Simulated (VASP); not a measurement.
# Mn (P6_3/mmc) in VASP: single point with PBEsol

Aim: the single point of Mn with PBEsol.

Everything below comes from runs of VASP 6.6.1. Logs are shortened: lines on timing, memory, paths and dates and some standing lists are left out, and cuts for length are marked.

## Step 1: The cell of the first run

Symmetry: P6_3/mmc, No. 194, hexagonal system. The conventional cell has a = 2.451 Å, b = 2.451 Å, c = 3.975 Å, α = 90.00°, β = 90.00°, γ = 120.00°. Within 3.2 Å of Mn (site symmetry -6m2) lie 12 Mn at 2.44 to 2.45 Å.

This isn't the form of Mn at room conditions, which is a 58-atom cubic cell.

## Step 2: Single point, PBEsol

INCAR

```
PREC = Accurate
ENCUT = 680
EDIFF = 1E-6
ISMEAR = 0
SIGMA = 0.1
LREAL = F
LASPH = T
NELM = 120
ALGO = Normal
ISIF = 2
LWAVE = F
LCHARG = F
GGA = PS
NBANDS = 22
GGA_COMPAT = F
```

KPOINTS

```
Automatic mesh
0
Gamma
  12 12 6
```

POSCAR

```
Mn
1.0
    2.4509452589      0.0000000000      0.0000000000
   -1.2254726295      2.1225808574      0.0000000000
    0.0000000000      0.0000000000      3.9746407659
Mn
2
Direct
    0.3333333333      0.6666666667      0.2500000000
    0.6666666667      0.3333333333      0.7500000000
```

Potentials or basis: VASP PAW PBE potentials, release 64 (Mn_sv).

Run with:

```console
cat potpaw_PBE.64/Mn_sv/POTCAR > POTCAR
mpirun -np 1 vasp_std > vasp.out
```

OUTCAR:

```text
PREC = Accurate
   ENCUT = 680
   EDIFF = 1E-6
   ISMEAR = 0
   LREAL = F
   LASPH = T
   NELM = 120
   ISIF = 2
   GGA = PS

 ion  position               nearest neighbor table
   1  0.333  0.667  0.250-   2 2.44   2 2.44   2 2.44   2 2.44   2 2.44   2 2.44
   2  0.667  0.333  0.750-   1 2.44   1 2.44   1 2.44   1 2.44   1 2.44   1 2.44

  LATTYP: Found a hexagonal cell.
 ALAT       =     2.4509452589
 C/A-ratio  =     1.6216766782

  Lattice vectors:

 A1 = (   2.4509452589,   0.0000000000,   0.0000000000)
 A2 = (  -1.2254726295,   2.1225808574,   0.0000000000)
 A3 = (   0.0000000000,   0.0000000000,   3.9746407659)

Analysis of symmetry for initial positions (statically):
=====================================================================
 Subroutine PRICEL returns:
 Original cell was already a primitive cell.

 Routine SETGRP: Setting up the symmetry group for a
 hexagonal supercell.

 Subroutine GETGRP returns: Found 24 space group operations
 (whereof 12 operations were pure point group operations)
 out of a pool of 24 trial point group operations.

The static configuration has the point symmetry D_3d.
 The point group associated with its full space group is D_6h.

Analysis of symmetry for dynamics (positions and initial velocities):
=====================================================================
 Subroutine PRICEL returns:
 Original cell was already a primitive cell.

 Routine SETGRP: Setting up the symmetry group for a
 hexagonal supercell.

 Subroutine GETGRP returns: Found 24 space group operations
 (whereof 12 operations were pure point group operations)
 out of a pool of 24 trial point group operations.

The dynamic configuration has the point symmetry D_3d.
 The point group associated with its full space group is D_6h.

 Subroutine INISYM returns: Found 24 space group operations
 (whereof 12 operations are pure point group operations),
 and found     1 'primitive' translations

----------------------------------------------------------------------------------------

                                     Primitive cell

  volume of cell :      20.6774

  direct lattice vectors                    reciprocal lattice vectors
     2.450945259  0.000000000  0.000000000     0.408005849  0.235562286  0.000000000
    -1.225472630  2.122580857  0.000000000     0.000000000  0.471124573  0.000000000
     0.000000000  0.000000000  3.974640766     0.000000000  0.000000000  0.251595065

  length of vectors
     2.450945259  2.450945259  3.974640766     0.471124573  0.471124573  0.251595065

  position of ions in fractional coordinates (direct lattice)
     0.333333333  0.666666667  0.250000000
     0.666666667  0.333333333  0.750000000

  ion indices of the primitive-cell ions
   primitive index   ion index
                 1           1
                 2           2

----------------------------------------------------------------------------------------

 KPOINTS: Automatic mesh

Automatic generation of k-mesh.
 Grid dimensions read from file:
 generate k-points for:   12   12    6

 Generating k-lattice:

  Cartesian coordinates                     Fractional coordinates (reciprocal lattice)
     0.034000487  0.019630191  0.000000000     0.083333333  0.000000000  0.000000000
     0.000000000  0.039260381  0.000000000     0.000000000  0.083333333  0.000000000
     0.000000000  0.000000000  0.041932511     0.000000000  0.000000000  0.166666667

  Length of vectors
     0.039260381  0.039260381  0.041932511

  Shift w.r.t. Gamma in fractional coordinates (k-lattice)
     0.000000000  0.000000000  0.000000000

 Subroutine IBZKPT returns following result:
 ===========================================

 Found     76 irreducible k-points:

 Following reciprocal coordinates:
            Coordinates               Weight
  0.000000  0.000000  0.000000      1.000000
  0.083333 -0.000000  0.000000      6.000000
  0.166667 -0.000000  0.000000      6.000000
  0.250000 -0.000000  0.000000      6.000000
  0.333333 -0.000000  0.000000      6.000000
  0.416667 -0.000000  0.000000      6.000000
[... 16 lines left out ...]
  0.250000 -0.000000  0.166667     12.000000
  0.333333 -0.000000  0.166667     12.000000
 [... further k-points ...]
   k-points           NKPTS =     76   k-points in BZ     NKDIM =     76   number of bands    NBANDS=     22
   number of dos      NEDOS =    301   number of ions     NIONS =      2
   total plane-waves  NPLWV =  20736
   dimension x,y,z NGX =    24 NGY =   24 NGZ =   36
   dimension x,y,z NGXF=    48 NGYF=   48 NGZF=   72
   ions per type =               2
   NGX,Y,Z   is equivalent  to a cutoff of  16.28, 16.28, 15.06 a.u.
   NGXF,Y,Z  is equivalent  to a cutoff of  32.56, 32.56, 30.12 a.u.
 SYSTEM =  unknown system
   PREC   = accura    normal or accurate (medium, high low for compatibility)
   ISTART =      0    job   : 0-new  1-cont  2-samecut
   ICHARG =      2    charge: 1-file 2-atom 10-const
   ISPIN  =      1    spin polarized calculation?
   LNONCOLLINEAR =      F non collinear calculations
   LSORBIT =      F    spin-orbit coupling
   LASPH  =      T    aspherical Exc in radial PAW
   ENCUT  =  680.0 eV  49.98 Ry    7.07 a.u.   5.21  5.21  8.45*2*pi/ulx,y,z
   NELM   =    120;   NELMIN=  2; NELMDL= -5     # of ELM steps
   EDIFF  = 0.1E-05   stopping-criterion for ELM
   LREAL  =      F    real-space projection
   EDIFFG = 0.1E-04   stopping-criterion for IOM
   NSW    =      0    number of steps for IOM
   IBRION =     -1    ionic relax: 0-MD 1-quasi-New 2-CG
   NFREE  =      0    steps in history (QN), initial steepest desc. (CG)
   ISIF   =      2    stress and relaxation
   ISYM   =      2    0-nonsym 1-usesym 2-fastsym
   POTIM  = 0.5000    time-step for ionic-motion
   TEBEG  =    0.0;   TEEND  =   0.0 temperature during run
   PSTRESS=    0.0 pullay stress
   NELECT =      30.0000    total number of electrons
   NUPDOWN=      -1.0000    fix difference up-down
   EMIN   =  10.00;   EMAX   =-10.00  energy-range for DOS
   EFERMI =   0.00;   METHOD = LEGACY
   ISMEAR =     0;   SIGMA  =   0.10  broadening in eV -4-tet -1-fermi 0-gaus
   EFERMI_NEDOS =   21; number of points for ismear=-14 and -15
   IALGO  =     38    algorithm
   IMIX   =      4    mixing-type and parameters
     AMIX     =   0.40;   BMIX     =  1.00
     AMIX_MAG =   1.60;   BMIX_MAG =  1.00
  volume/ion in A,a.u.               =      10.34        69.77
  Fermi-wavevector in a.u.,A,eV,Ry     =   1.853318  3.502264 46.733135  3.434789
  Thomas-Fermi vector in A             =   2.902879
   LORBIT       =      0    0 simple, 1 ext, 2 COOP (PROOUT), +10 PAW based schemes
   GGA     = PS    functional components
   LHFCALC =     F    Hartree Fock is set to
   AEXX    =    0.0000 exact exchange contribution
   IVDW    =     0    specifies the selected vdW correction
   LEPSILON=     F    determine dielectric tensor
   LRPA    =     F    only Hartree local field effects (RPA)
 non-spin polarized calculation
 Gauss-broadening in eV      SIGMA  =   0.10
  energy-cutoff  :      680.00
  volume of cell :       20.68
 maximum number of plane-waves:       848
 NGX is ok and might be reduce to    24
   NGX = 11   NGY = 11   NGZ = 17

 number of electron      30.0000018 magnetization

 Free energy of the ion-electron system (eV)
  ---------------------------------------------------
  ext. energy  EPLUGINS =         0.00000000
  ---------------------------------------------------
  free energy    TOTEN  =       -19.65250371 eV

  energy without entropy =      -19.63678706  energy(sigma->0) =      -19.64464539

 E-fermi :  14.3260     XC(G=0): -14.5601

 val. band max:       14.3250924755   @ k =   0.1667   0.0833   0.3333
 cond. band min:      14.3317739637   @ k =   0.3333   0.0833   0.3333
 fundamental gap:      0.0066814882
 Fermi energy:        14.3260327219

 k-point     1 :       0.0000    0.0000    0.0000
  band No.  band energies     occupation
      1     -64.6008      2.00000
      2     -64.4099      2.00000
      3     -33.8241      2.00000
      4     -33.0576      2.00000
      5     -33.0576      2.00000
      6     -32.9392      2.00000
[... 14 lines left out ...]
     21      23.9985      0.00000
     22      35.4045      0.00000

 k-point     2 :       0.0833   -0.0000    0.0000
  band No.  band energies     occupation
      1     -64.5900      2.00000
      2     -64.4048      2.00000
      3     -33.8041      2.00000
      4     -33.1017      2.00000
      5     -33.0718      2.00000
      6     -32.9846      2.00000
[... 14 lines left out ...]
     21      23.9950      0.00000
     22      34.8883      0.00000

 k-point     3 :       0.1667   -0.0000    0.0000
  band No.  band energies     occupation
      1     -64.5598      2.00000
      2     -64.3914      2.00000
      3     -33.7470      2.00000
      4     -33.2231      2.00000
      5     -33.1092      2.00000
      6     -33.1068      2.00000
[... 14 lines left out ...]
     21      24.0000      0.00000
     22      32.5105      0.00000

 k-point     4 :       0.2500   -0.0000    0.0000
  band No.  band energies     occupation
      1     -64.5169      2.00000
      2     -64.3747      2.00000
      3     -33.6615      2.00000
      4     -33.3900      2.00000
      5     -33.2688      2.00000
      6     -33.1583      2.00000
[... 14 lines left out ...]
     21      24.0234      0.00000
     22      29.3367      0.00000

 k-point     5 :       0.3333   -0.0000    0.0000
  band No.  band energies     occupation
      1     -64.4707      2.00000
      2     -64.3609      2.00000
      3     -33.5615      2.00000
      4     -33.5581      2.00000
      5     -33.4257      2.00000
      6     -33.2058      2.00000
[... 417 lines left out ...]
 k-point    22 :       0.1667   -0.0000    0.1667
  band No.  band energies     occupation
      1     -64.5487      2.00000
      2     -64.4028      2.00000
      3     -33.7037      2.00000
      4     -33.2089      2.00000
      5     -33.1441      2.00000
      6     -33.0995      2.00000
[... 14 lines left out ...]
     21      25.5246      0.00000
     22      32.6643      0.00000

 k-point    23 :       0.2500   -0.0000    0.1667
  band No.  band energies     occupation
      1     -64.5074      2.00000
      2     -64.3843      2.00000
      3     -33.6466      2.00000
      4     -33.3613      2.00000
      5     -33.2986      2.00000
      6     -33.1472      2.00000
[... 14 lines left out ...]
     21      25.9301      0.00000
     22      29.5677      0.00000

 k-point    24 :       0.3333   -0.0000    0.1667
  band No.  band energies     occupation
      1     -64.4633      2.00000
      2     -64.3683      2.00000
      3     -33.6426      2.00000
      4     -33.4851      2.00000
      5     -33.4134      2.00000
      6     -33.1935      2.00000
[... 14 lines left out ...]
     21      25.9439      0.00000
     22      27.3399      0.00000

 [... further k-points ...]
[... 5 lines left out ...]
  --------------------------------------------------------------------------------------
  -------------------------------------------------------------------------------------
  Total       -0.2637297     -0.2637297     -0.2175212      0.0000000      0.0000000      0.0000000
  in kB      -20.4349625    -20.4349625    -16.8545180      0.0000000      0.0000000      0.0000000
  external PRESSURE =     -19.2414810 kB  Pullay stress =       0.0000000 kB

 VOLUME and BASIS-vectors are now :
 -----------------------------------------------------------------------------
  energy-cutoff  :      680.00
  volume of cell :       20.68
      direct lattice vectors                 reciprocal lattice vectors
     2.450945259  0.000000000  0.000000000     0.408005849  0.235562286  0.000000000
    -1.225472630  2.122580857  0.000000000     0.000000000  0.471124573  0.000000000
     0.000000000  0.000000000  3.974640766     0.000000000  0.000000000  0.251595065

 POSITION                                       TOTAL-FORCE (eV/Angst)
 -----------------------------------------------------------------------------------
     -0.00000      1.41505      0.99366        -0.000000      0.000000      0.000000
      1.22547      0.70753      2.98098         0.000000     -0.000000      0.000000
 -----------------------------------------------------------------------------------
    total drift:                               -0.000000      0.000000     -0.000000

  FREE ENERGIE OF THE ION-ELECTRON SYSTEM (eV)
  ---------------------------------------------------
  free  energy   TOTEN  =       -19.6525037083 eV

  energy  without entropy=      -19.6367870640  energy(sigma->0) =      -19.64464539
```

Run time: 24 s. Hardware: 1 thread of Intel Xeon Platinum 8488C (Sapphire Rapids), shared host; peak memory 0.17 GiB.

Results:

```yaml
Free_energy: -19.6525 eV
Pressure: -1.9 GPa
Band_gap_on_the_k_mesh: zero (bands 15 and 16 overlap by 2.14 eV)
```

Levels at points of the mesh, in eV from the Fermi level:
| k point | band 12 | band 13 | band 14 | band 15 | band 16 | band 17 | band 18 | band 19 |
| --- | --- | --- | --- | --- | --- | --- | --- | --- |
| (0.00, 0.00, 0.00) | -1.00 | -1.00 | -0.50 | -0.50 | 0.07 | 0.07 | 0.72 | 1.72 |
| (0.50, 0.00, 0.00) | -1.39 | -1.21 | -0.99 | -0.44 | 1.96 | 2.10 | 2.19 | 3.79 |
| (0.00, 0.00, 0.50) | -1.63 | -1.08 | -1.08 | -1.08 | -1.08 | 1.28 | 1.28 | 1.28 |
| (0.50, 0.00, 0.50) | -2.80 | 0.21 | 0.21 | 0.90 | 0.90 | 2.10 | 2.10 | 3.32 |

Caveat: the PAW data sets were made with another functional, which shifts forces and pressure a little; the run has no spin polarisation. Spin polarisation is off, so any magnetic state and its effect on volume and gap are missing.
